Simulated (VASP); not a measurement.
Wanted: the native input for a VASP 6.6.1 run.

```yaml
Task: single point
Functional: PBE
Potentials_or_basis: VASP PAW PBE potentials, release 64 (B, N, Se)
Cutoff: 520 eV
k_mesh: 1 × 1 × 1, shifted
Occupations: fermi-dirac, width 0.01 eV
Spin: no spin polarisation
Dipole_correction: no
Mended: yes
Further_INCAR_settings: LREAL = Auto; ALGO = Normal; EDIFF = 1e-06; NBANDS = 94; ISYM = -1
```

The structure of B17SeN17 (a cell with a defect) lies in POSCAR:

```
B17SeN17
1.0
    7.4650312844      0.0000000000      0.0000000000
   -3.7325156422      6.4649067324      0.0000000000
    0.0000000000      0.0000000000      6.4954828762
B N Se
17 17 1
Direct
    0.1045077948      0.2187564949      0.2523671973
    0.2108752288      0.1128273705      0.7537610259
    0.1043431560      0.5518520661      0.2490582672
    0.2213138435      0.4445137287      0.7278457190
    0.1042701502      0.8852049834      0.2543131040
    0.2305249856      0.7842396325      0.7449057363
    0.4379859055      0.2194766659      0.2685055183
    0.5792933114      0.1147466354      0.7443741973
    0.4380291975      0.5521875743      0.2653952541
    0.4376673053      0.8852292229      0.2540473328
    0.5567345075      0.7669381482      0.7463380618
    0.7711148986      0.2187565274      0.2528426546
    0.8879735973      0.1008163594      0.7152115704
    0.7709000034      0.5521213842      0.2653172016
    0.9003585393      0.4464618773      0.7221186262
    0.7710635854      0.8852129981      0.2525358668
    0.8892607151      0.7677041981      0.7441114628
    0.1064579466      0.2195680229      0.7177016519
    0.2151637341      0.1078692624      0.2593728541
    0.1206534701      0.5623870233      0.7257257576
    0.2153896382      0.4412324030      0.2516552130
    0.1169279069      0.8925521635      0.7478233184
    0.2150886115      0.7745228309      0.2510918302
    0.5482678368      0.1079878828      0.2602328862
    0.4362037564      0.5443683425      0.7468942521
    0.5486883678      0.4420560327      0.2817450522
    0.4539184178      0.8923164365      0.7502537771
    0.5485868775      0.7748023892      0.2553645461
    0.7902272829      0.2204871488      0.7058592481
    0.8818702101      0.1079582138      0.2456367143
    0.7885497228      0.5478845555      0.7434656219
    0.8815002008      0.4411247199      0.2512722977
    0.7787195159      0.8794266920      0.7380496047
    0.8817825690      0.7745687833      0.2552113906
    0.4995249590      0.3205255665      0.8336245852
```

The input as run:

INCAR

```
SYSTEM = B17SeN17
PREC     = Accurate       ! precision mode
ENCUT    = 520            ! plane-wave cutoff, eV
EDIFF    = 1E-6           ! SCF threshold, eV
ISMEAR   = -1             ! smearing method
SIGMA    = 0.01           ! smearing width, eV
LREAL    = Auto         
LASPH    = .True.         ! aspherical terms in the spheres
NELM     = 120            ! most SCF steps
ALGO     = Normal         ! electronic algorithm
ISIF     = 2              ! what is computed and relaxed
LWAVE    = .False.        ! write WAVECAR
LCHARG   = .False.        ! write CHGCAR
GGA      = PE             ! functional
NBANDS   = 94             ! bands
GGA_COMPAT= .False.      
ISYM     = -1
```

KPOINTS

```
explicit points
1
Reciprocal
  0.25000000   0.25000000   0.25000000 1
```

Potentials or basis: VASP PAW PBE potentials, release 64 (B, N, Se).

Command:

```sh
$ cat potpaw_PBE.64/B/POTCAR potpaw_PBE.64/N/POTCAR potpaw_PBE.64/Se/POTCAR > POTCAR
$ mpirun -np 1 vasp_std > vasp.out
```

Results of the run:

```yaml
Pressure: 10.5 GPa
Largest_force: 0.021 eV/Å
Band_gap_on_the_k_mesh: 2.50 eV
```

It took 53 s on 1 thread of Intel(R) Xeon(R) Platinum 8488C (Sapphire Rapids) (shared host), peak memory 0.37 GiB.
